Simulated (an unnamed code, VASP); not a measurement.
# Sb2Se3 in VASP and in the unnamed code

The input INCAR:

```
SYSTEM = Sb2Se3
ALGO     = Normal         ! electronic algorithm
EDIFF    = 1E-7           ! SCF threshold, eV
EDIFFG   = -0.08          ! ionic threshold
ENCUT    = 500            ! plane-wave cutoff, eV
GGA      = PE             ! functional
GGA_COMPAT= .FALSE.      
IBRION   = 2              ! ionic algorithm
ISIF     = 3              ! what is computed and relaxed
ISMEAR   = 0              ! smearing method
LASPH    = .TRUE.         ! aspherical terms in the spheres
LCHARG   = .FALSE.        ! write CHGCAR
LREAL    = .FALSE.        ! projectors in reciprocal space
LWAVE    = .FALSE.        ! write WAVECAR
NELM     = 120            ! most SCF steps
NELMIN   = 4            
NSW      = 36             ! ionic steps
PREC     = Accurate       ! precision mode
SIGMA    = 0.15           ! smearing width, eV
```

Contents of KPOINTS:

```
k-points
0
G
  2 2 2
  0 0 0
```

The input POSCAR:

```
Sb2Se3
1.0
    0.0000000000      5.4777166600      5.4777166600
    5.4777166600      0.0000000000      5.4777166600
    5.4777166600      5.4777166600      0.0000000000
Sb Se
4 6
Direct
    0.3718560000      0.3718560000      0.3718560000
    0.3718560000      0.3718560000      0.8844320100
    0.3718560000      0.8844320100      0.3718560000
    0.8844320100      0.3718560000      0.3718560000
    0.7113478300      0.2886521700      0.2886521700
    0.2886521700      0.7113478300      0.7113478300
    0.2886521700      0.7113478300      0.2886521700
    0.7113478300      0.2886521700      0.7113478300
    0.2886521700      0.2886521700      0.7113478300
    0.7113478300      0.7113478300      0.2886521700
```

Input for the unnamed code:

```yaml
crystal:
  lattice:
    - [0.0, 5.47771666, 5.47771666]
    - [5.47771666, 0.0, 5.47771666]
    - [5.47771666, 5.47771666, 0.0]
  atoms:
    - { symbol: Sb, position: [0.371856, 0.371856, 0.371856] }
    - { symbol: Sb, position: [0.371856, 0.371856, 0.88443201] }
    - { symbol: Sb, position: [0.371856, 0.88443201, 0.371856] }
    - { symbol: Sb, position: [0.88443201, 0.371856, 0.371856] }
    - { symbol: Se, position: [0.71134783, 0.28865217, 0.28865217] }
    - { symbol: Se, position: [0.28865217, 0.71134783, 0.71134783] }
    - { symbol: Se, position: [0.28865217, 0.71134783, 0.28865217] }
    - { symbol: Se, position: [0.71134783, 0.28865217, 0.71134783] }
    - { symbol: Se, position: [0.28865217, 0.28865217, 0.71134783] }
    - { symbol: Se, position: [0.71134783, 0.71134783, 0.28865217] }
basis:
  ecutwfc: 420
kpoints:
  mp_grid: { grid: [2, 2, 2] }
hamiltonian:
  xc: pbe
scf:
  occupations: { method: gaussian, width: 0.15 }
  lower_state_search: "off"
output:
  forces: true
  stress: true
  eigenvalues: true
relax:
  adjacent_minimum: "off"
  f_tol: 0.08
  max_steps: 16
  cell: { stress_tol: 0.8 }
```

Alike in both runs: task relaxation of cell and atoms; functional PBE; k mesh 2 × 2 × 2; occupations gaussian, width 0.15 eV; no spin polarisation.

|  | VASP | unnamed code |
| --- | --- | --- |
| version | VASP 6.6.1 | unnamed code |
| potentials or method | VASP PAW PBE potentials, release 64 (Sb, Se), cutoff 500 eV | scalar-relativistic, plane waves, PAW |
| valence electrons in the cell | 56 | 156 |

The unnamed code gave:

| Item | Value |
| --- | --- |
| gap on the k mesh at the Fermi level, each at its own relaxed structure (eV) | 1.65 |
| relaxed volume (Å³/atom) | 45.12 |
| relaxed cell length with the largest relative difference (Å) | 8.609 |

Q: Estimate VASP's values.

A: gap on the k mesh at the Fermi level, each at its own relaxed structure (eV): 1.65; relaxed volume (Å³/atom): 44.86; relaxed cell length with the largest relative difference (Å): 8.592.

VASP's potentials hold 56 valence electrons a cell and the unnamed code's 156, so a difference there can come from the potentials and not from the codes.

The k mesh is coarse, so the values compare programs but aren't converged. Spin-orbit coupling is off throughout. Noted on VASP's run: the volume moved by over 15 %.

Time and hardware:

- unnamed code: 21 s of wall time on 1 thread of an Intel Xeon 6975P-C (Granite Rapids), started by `dft run input.yaml --threads 1 --pin off --max-ram 2560MiB --backend cpu --events-out ev --progress --plain --runs-dir out`.

Each run was timed once on a shared host, so it is rough. The unnamed code's time covers its whole relaxation, of 6 steps. The unnamed code was a development build. These times show the scale of the cost.
